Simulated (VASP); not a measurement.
Ge: single point with PBEsol

Crystal: Ge.

```
Ge
1.0
     2.49398    0.00000    0.00000
    -1.24699    2.15985    0.00000
     0.00000    0.00000    4.07076
Ge
2
Direct
  0.33333 0.66667 0.25000
  0.66667 0.33333 0.75000
```

This isn't the form of Ge at room conditions, which is diamond.

| Property | Result |
| --- | --- |
| Program | VASP 6.6.1 |
| Task | single point |
| Functional | PBEsol |
| Potentials or basis | VASP PAW PBE potentials, release 64 (Ge_d) |
| Cutoff | 520 eV |
| k mesh | 17 × 17 × 9 |
| Occupations | fermi-dirac, width 0.08 eV |
| Spin | no spin polarisation |
| Dipole correction | no |
| Further INCAR settings | ALGO = Normal; EDIFF = 1e-06; NBANDS = 21 |

```json
{
 "Pressure": "120.6 GPa",
 "Band gap on the k mesh": "zero (bands 14 and 15 overlap by 15.84 eV)"
}
```

Levels at points of the mesh, in eV from the Fermi level:
```csv
k point,band 11,band 12,band 13,band 14,band 15,band 16,band 17,band 18
"(0.00, 0.00, 0.00)",-19.40,-10.00,-9.63,11.02,11.02,13.58,13.58,15.09
```

It took 34 s on 1 thread of Intel Xeon 8481C, on a shared host, peak memory 0.18 GiB.

Caveat: the cell stands under pressure; the PAW data sets were made with another functional, which shifts forces and pressure a little.
